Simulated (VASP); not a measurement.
# PdSO in VASP: settings compared

PdSO is run at these levels: PBE, r2SCAN; tasks: single point.

Everything below comes from runs of VASP 6.6.1. Logs are shortened: lines on timing, memory, paths and dates and some standing lists are left out, and cuts for length are marked.

## Step 1: The cell of the first run

The cell holds a slab with vacuum, 3 atoms: a = 3.898 Å, b = 3.898 Å, c = 29.564 Å, α = 90.00°, β = 90.00°, γ = 120.00°.

## Step 2: Single point, PBE

INCAR reads:

```
  PREC = Accurate
  ENCUT = 520
  EDIFF = 1E-7
  ISMEAR = -1
  SIGMA = 0.02
  LREAL = False
  LASPH = True
  NELM = 100
  ALGO = Normal
  ISIF = 2
  LWAVE = False
  LCHARG = True
  LDIPOL = True
  IDIPOL = 3
  DIPOL = 0.5 0.5 0.304
  GGA = PE
  LELF = True
  LVHAR = True
  LVACPOTAV = True
  NBANDS = 18
```

KPOINTS reads:

```
regular mesh
0
Gamma
  12 12 1
```

POSCAR reads:

```
PdSO
1.0
    3.8977659177      0.0000000000      0.0000000000
   -1.9488829588      3.3755643027      0.0000000000
    0.0000000000      0.0000000000     29.5638845584
Pd O S
1 1 1
Direct
    0.3333333333      0.6666666667      0.3015638056
    0.6666666667      0.3333333333      0.3332899206
    0.6666666667      0.3333333333      0.2784227394
```

Potentials or basis: VASP PAW PBE potentials, release 64 (Pd, O, S).

On the command line:

```sh
$ cat potpaw_PBE.64/Pd/POTCAR potpaw_PBE.64/O/POTCAR potpaw_PBE.64/S/POTCAR > POTCAR
$ mpirun -np 1 vasp_std > vasp.out
```

OUTCAR:

```text
PREC = Accurate
   ENCUT = 520
   EDIFF = 1E-7
   ISMEAR = -1
   LREAL = False
   LASPH = True
   NELM = 100
   ISIF = 2
   GGA = PE

 ion  position               nearest neighbor table
   1  0.333  0.667  0.302-   3 2.35   3 2.35   3 2.35   2 2.44   2 2.44   2 2.44
   2  0.667  0.333  0.333-   3 1.62   1 2.44   1 2.44   1 2.44
   3  0.667  0.333  0.278-   2 1.62   1 2.35   1 2.35   1 2.35

  LATTYP: Found a hexagonal cell.
 ALAT       =     3.8977659177
 C/A-ratio  =     7.5848281253

  Lattice vectors:

 A1 = (   3.8977659177,   0.0000000000,   0.0000000000)
 A2 = (  -1.9488829588,   3.3755643027,   0.0000000000)
 A3 = (   0.0000000000,   0.0000000000,  29.5638845584)

Analysis of symmetry for initial positions (statically):
=====================================================================
 Subroutine PRICEL returns:
 Original cell was already a primitive cell.

 Routine SETGRP: Setting up the symmetry group for a
 hexagonal supercell.

 Subroutine GETGRP returns: Found  6 space group operations
 (whereof  6 operations were pure point group operations)
 out of a pool of 24 trial point group operations.

The static configuration has the point symmetry C_3v.

Analysis of symmetry for dynamics (positions and initial velocities):
=====================================================================
 Subroutine PRICEL returns:
 Original cell was already a primitive cell.

 Routine SETGRP: Setting up the symmetry group for a
 hexagonal supercell.

 Subroutine GETGRP returns: Found  6 space group operations
 (whereof  6 operations were pure point group operations)
 out of a pool of 24 trial point group operations.

The dynamic configuration has the point symmetry C_3v.

 Subroutine INISYM returns: Found  6 space group operations
 (whereof  6 operations are pure point group operations),
 and found     1 'primitive' translations

----------------------------------------------------------------------------------------

                                     Primitive cell

  volume of cell :     388.9767

  direct lattice vectors                    reciprocal lattice vectors
     3.897765918  0.000000000  0.000000000     0.256557223  0.148123382  0.000000000
    -1.948882959  3.375564303  0.000000000     0.000000000  0.296246764  0.000000000
     0.000000000  0.000000000 29.563884558     0.000000000  0.000000000  0.033825054

  length of vectors
     3.897765918  3.897765918 29.563884558     0.296246764  0.296246764  0.033825054

  position of ions in fractional coordinates (direct lattice)
     0.333333333  0.666666667  0.301563806
     0.666666667  0.333333333  0.333289921
     0.666666667  0.333333333  0.278422739

  ion indices of the primitive-cell ions
   primitive index   ion index
                 1           1
                 2           2
                 3           3

----------------------------------------------------------------------------------------

 KPOINTS: regular mesh

Automatic generation of k-mesh.
 Grid dimensions read from file:
 generate k-points for:   12   12    1

 Generating k-lattice:

  Cartesian coordinates                     Fractional coordinates (reciprocal lattice)
     0.021379769  0.012343615  0.000000000     0.083333333  0.000000000  0.000000000
     0.000000000  0.024687230  0.000000000     0.000000000  0.083333333  0.000000000
     0.000000000  0.000000000  0.033825054     0.000000000  0.000000000  1.000000000

  Length of vectors
     0.024687230  0.024687230  0.033825054

  Shift w.r.t. Gamma in fractional coordinates (k-lattice)
     0.000000000  0.000000000  0.000000000

 Subroutine IBZKPT returns following result:
 ===========================================

 Found     19 irreducible k-points:

 Following reciprocal coordinates:
            Coordinates               Weight
  0.000000  0.000000  0.000000      1.000000
  0.083333  0.000000  0.000000      6.000000
  0.166667 -0.000000  0.000000      6.000000
  0.250000  0.000000  0.000000      6.000000
  0.333333 -0.000000  0.000000      6.000000
  0.416667  0.000000  0.000000      6.000000
[... 11 lines left out ...]
  0.333333  0.250000  0.000000     12.000000
  0.333333  0.333333  0.000000      2.000000
   k-points           NKPTS =     19   k-points in BZ     NKDIM =     19   number of bands    NBANDS=     18
   number of dos      NEDOS =    301   number of ions     NIONS =      3
   total plane-waves  NPLWV = 201600
   dimension x,y,z NGX =    30 NGY =   30 NGZ =  224
   dimension x,y,z NGXF=    60 NGYF=   60 NGZF=  448
   ions per type =               1   1   1
   NGX,Y,Z   is equivalent  to a cutoff of  12.80, 12.80, 12.60 a.u.
   NGXF,Y,Z  is equivalent  to a cutoff of  25.59, 25.59, 25.19 a.u.
 SYSTEM =  unknown system
   PREC   = accura    normal or accurate (medium, high low for compatibility)
   ISTART =      0    job   : 0-new  1-cont  2-samecut
   ICHARG =      2    charge: 1-file 2-atom 10-const
   ISPIN  =      1    spin polarized calculation?
   LNONCOLLINEAR =      F non collinear calculations
   LSORBIT =      F    spin-orbit coupling
   LASPH  =      T    aspherical Exc in radial PAW
   ENCUT  =  520.0 eV  38.22 Ry    6.18 a.u.   7.25  7.25 54.97*2*pi/ulx,y,z
   NELM   =    100;   NELMIN=  2; NELMDL= -5     # of ELM steps
   EDIFF  = 0.1E-06   stopping-criterion for ELM
   LREAL  =      F    real-space projection
   EDIFFG = 0.1E-05   stopping-criterion for IOM
   NSW    =      0    number of steps for IOM
   IBRION =     -1    ionic relax: 0-MD 1-quasi-New 2-CG
   NFREE  =      0    steps in history (QN), initial steepest desc. (CG)
   ISIF   =      2    stress and relaxation
   ISYM   =      2    0-nonsym 1-usesym 2-fastsym
   POTIM  = 0.5000    time-step for ionic-motion
   TEBEG  =    0.0;   TEEND  =   0.0 temperature during run
   PSTRESS=    0.0 pullay stress
   NELECT =      22.0000    total number of electrons
   NUPDOWN=      -1.0000    fix difference up-down
   EMIN   =  10.00;   EMAX   =-10.00  energy-range for DOS
   EFERMI =   0.00;   METHOD = LEGACY
   ISMEAR =    -1;   SIGMA  =   0.02  broadening in eV -4-tet -1-fermi 0-gaus
   EFERMI_NEDOS =   21; number of points for ismear=-14 and -15
   IALGO  =     38    algorithm
   IMIX   =      4    mixing-type and parameters
     AMIX     =   0.40;   BMIX     =  1.00
     AMIX_MAG =   1.60;   BMIX_MAG =  1.00
  volume/ion in A,a.u.               =     129.66       874.98
  Fermi-wavevector in a.u.,A,eV,Ry     =   0.628407  1.187517  5.372882  0.394896
  Thomas-Fermi vector in A             =   1.690342
   LORBIT       =      0    0 simple, 1 ext, 2 COOP (PROOUT), +10 PAW based schemes
   GGA     = PE    functional components
   LHFCALC =     F    Hartree Fock is set to
   AEXX    =    0.0000 exact exchange contribution
   IVDW    =     0    specifies the selected vdW correction
   LEPSILON=     F    determine dielectric tensor
   LRPA    =     F    only Hartree local field effects (RPA)
 non-spin polarized calculation
  energy-cutoff  :      520.00
  volume of cell :      388.98
 maximum number of plane-waves:     10515
 NGX is ok and might be reduce to    30
   NGX = 15   NGY = 15   NGZ =109

 dipolmoment           0.000000      0.000000     -0.000002 electrons x Angstroem

 number of electron      21.9999995 magnetization

 dipolmoment           0.000000      0.000000      0.094051 electrons x Angstroem

 Free energy of the ion-electron system (eV)
  ---------------------------------------------------
  ext. energy  EPLUGINS =         0.00000000
  ---------------------------------------------------
  free energy    TOTEN  =       -14.41874937 eV

  energy without entropy =      -14.41343681  energy(sigma->0) =      -14.41609309

 E-fermi :  -3.0614     XC(G=0):  -1.6587

 val. band max:       -3.3647042501   @ k =   0.0833   0.0833   0.0000
 cond. band min:      -3.0592786311   @ k =   0.0833   0.0000   0.0000
 fundamental gap:      0.3054256190
 Fermi energy:        -3.0614102825

 k-point     1 :       0.0000    0.0000    0.0000
  band No.  band energies     occupation
      1     -24.8788      2.00000
      2     -16.4570      2.00000
      3     -10.5004      2.00000
      4     -10.5004      2.00000
      5      -9.8783      2.00000
      6      -7.1022      2.00000
[... 10 lines left out ...]
     17       1.4598      0.00000
     18       2.0031      0.00000

 k-point     2 :       0.0833    0.0000    0.0000
  band No.  band energies     occupation
      1     -24.8713      2.00000
      2     -16.4439      2.00000
      3     -10.5358      2.00000
      4     -10.4611      2.00000
      5      -9.8503      2.00000
      6      -7.1367      2.00000
[... 10 lines left out ...]
     17       1.5629      0.00000
     18       2.0828      0.00000

 k-point     3 :       0.1667   -0.0000    0.0000
  band No.  band energies     occupation
      1     -24.8509      2.00000
      2     -16.4075      2.00000
      3     -10.6156      2.00000
      4     -10.3490      2.00000
      5      -9.7820      2.00000
      6      -7.2264      2.00000
[... 10 lines left out ...]
     17       1.8510      0.00000
     18       2.3168      0.00000

 k-point     4 :       0.2500    0.0000    0.0000
  band No.  band energies     occupation
      1     -24.8231      2.00000
      2     -16.3563      2.00000
      3     -10.6930      2.00000
      4     -10.1834      2.00000
      5      -9.7001      2.00000
      6      -7.3399      2.00000
[... 270 lines left out ...]
      4      -9.9378      2.00000
      5      -9.5450      2.00000
      6      -7.8022      2.00000
[... 10 lines left out ...]
     17       3.4312      0.00000
     18       3.8679      0.00000

 k-point    18 :       0.3333    0.2500    0.0000
  band No.  band energies     occupation
      1     -24.7580      2.00000
      2     -16.2294      2.00000
      3     -10.5277      2.00000
      4      -9.9185      2.00000
      5      -9.5235      2.00000
      6      -7.8907      2.00000
[... 10 lines left out ...]
     17       4.1694      0.00000
     18       4.2757      0.00000

 k-point    19 :       0.3333    0.3333    0.0000
  band No.  band energies     occupation
      1     -24.7544      2.00000
      2     -16.2221      2.00000
      3     -10.4619      2.00000
      4      -9.9450      2.00000
      5      -9.5167      2.00000
      6      -7.9404      2.00000
[... 10 lines left out ...]
     17       4.4282      0.00000
     18       4.7817      0.00000

------------------------ aborting loop because EDIFF is reached ----------------------------------------

 vacuum level on the upper side and lower side of the slab       (xc-potential included)         0.324        -0.502

  FORCE on cell =-STRESS in cart. coord.  units (eV):
  Direction    XX          YY          ZZ          XY          YZ          ZX
  --------------------------------------------------------------------------------------
  -------------------------------------------------------------------------------------
  Total       -0.0603218     -0.0603218     -0.1202097     -0.0000000      0.0000000      0.0000000
  in kB       -0.2484628     -0.2484628     -0.4951383     -0.0000000      0.0000000      0.0000000
  external PRESSURE =      -0.3306880 kB  Pullay stress =       0.0000000 kB

 VOLUME and BASIS-vectors are now :
 -----------------------------------------------------------------------------
  energy-cutoff  :      520.00
  volume of cell :      388.98
      direct lattice vectors                 reciprocal lattice vectors
     3.897765918  0.000000000  0.000000000     0.256557223  0.148123382  0.000000000
    -1.948882959  3.375564303  0.000000000     0.000000000  0.296246764  0.000000000
     0.000000000  0.000000000 29.563884558     0.000000000  0.000000000  0.033825054

 POSITION                                       TOTAL-FORCE (eV/Angst)
 -----------------------------------------------------------------------------------
     -0.00000      2.25038      8.91540         0.000000     -0.000000      0.027574
      1.94888      1.12519      9.85334        -0.000000      0.000000     -0.059557
      1.94888      1.12519      8.23126         0.000000     -0.000000      0.031983
 -----------------------------------------------------------------------------------
    total drift:                               -0.000000      0.000000      0.001178

  FREE ENERGIE OF THE ION-ELECTRON SYSTEM (eV)
  ---------------------------------------------------
  free  energy   TOTEN  =       -14.4187493709 eV

  energy  without entropy=      -14.4134368127  energy(sigma->0) =      -14.41609309

 vacuum level on the upper side and lower side of the slab         1.936         0.642
```

Wall time 2.3 min (1 thread of Intel Xeon 6975P-C (Granite Rapids), shared host); peak memory 0.55 GiB.

Results:

```
Free energy                     : -14.4187 eV
Largest force                   : 0.060 eV/Å
Band gap on the k mesh          : zero (bands 11 and 12 overlap by 0.15 eV)
Work function of the upper face : 5.00 eV
Work function of the lower face : 3.70 eV
```

Forces on the atoms (eV/Å):
```
Pd   0.000  0.000  0.028
O    0.000  0.000 -0.060
S    0.000  0.000  0.032
```

## Step 3: Single point, r2SCAN

This run uses another cell than the first one.

POSCAR reads:

```
PdSO
1.0
    3.8581942808      0.0000000000      0.0000000000
   -1.9290971404      3.3412942599      0.0000000000
    0.0000000000      0.0000000000     29.5638845584
Pd O S
1 1 1
Direct
    0.3333333333      0.6666666667      0.3020434966
    0.6666666667      0.3333333333      0.3328083495
    0.6666666667      0.3333333333      0.2784246195
```

INCAR.step1 reads:

```
SYSTEM = PdSO
PREC = Accurate
ENCUT = 520
ISMEAR = -1
SIGMA = 0.02
LREAL = .FALSE.
LASPH = .TRUE.
NELM = 80
LDIPOL = .TRUE.
IDIPOL = 3
DIPOL = 0.5 0.5 0.304
NBANDS = 18
GGA = PE
ALGO = Normal
EDIFF = 1E-4
LWAVE = .TRUE.
LCHARG = .FALSE.
```

INCAR.step2 reads:

```
SYSTEM = PdSO
PREC = Accurate
ENCUT = 520
EDIFF = 1E-7
ISMEAR = -1
SIGMA = 0.02
LREAL = .FALSE.
LASPH = .TRUE.
NELM = 80
ALGO = Normal
ISIF = 2
LWAVE = .FALSE.
LCHARG = .FALSE.
LDIPOL = .TRUE.
IDIPOL = 3
DIPOL = 0.5 0.5 0.304
METAGGA = R2SCAN
LMIXTAU = .TRUE.
NBANDS = 18
ISTART = 1
```

KPOINTS reads:

```
regular mesh
0
G
  12 12 1
  0 0 0
```

Potentials or basis: VASP PAW PBE potentials, release 64 (Pd, O, S).

On the command line:

```sh
$ cat potpaw_PBE.64/Pd/POTCAR potpaw_PBE.64/O/POTCAR potpaw_PBE.64/S/POTCAR > POTCAR
$ cp INCAR.step1 INCAR
$ mpirun -np 1 vasp_std > vasp.out
$ cp INCAR.step2 INCAR
$ mpirun -np 1 vasp_std > vasp.out
```

Wall time 6.1 min (1 thread of Intel Xeon 6975P-C (Granite Rapids), shared host); peak memory 0.59 GiB.

Results (log left out):

```yaml
Free_energy: -36.9632 eV
Largest_force: 0.074 eV/Å
Band_gap_on_the_k_mesh: zero (bands 11 and 12 overlap by 0.26 eV)
```

Forces on the atoms (eV/Å):
```
Pd   0.000  0.000  0.029
O    0.000  0.000  0.045
S    0.000  0.000 -0.074
```

Levels at points of the mesh, in eV from the Fermi level:
```tsv
k point	band 9	band 10	band 11	band 12	band 13	band 14
(0.00, 0.00, 0.00)	-1.94	-1.94	0.30	0.48	0.48	2.97
(0.50, 0.00, 0.00)	-3.21	-2.83	-1.78	0.17	2.23	5.05
```

Caveat: the PAW data sets were made with another functional, which shifts forces and pressure a little.

The gap in the log of VASP goes by the Fermi energy; the results here count the filled bands.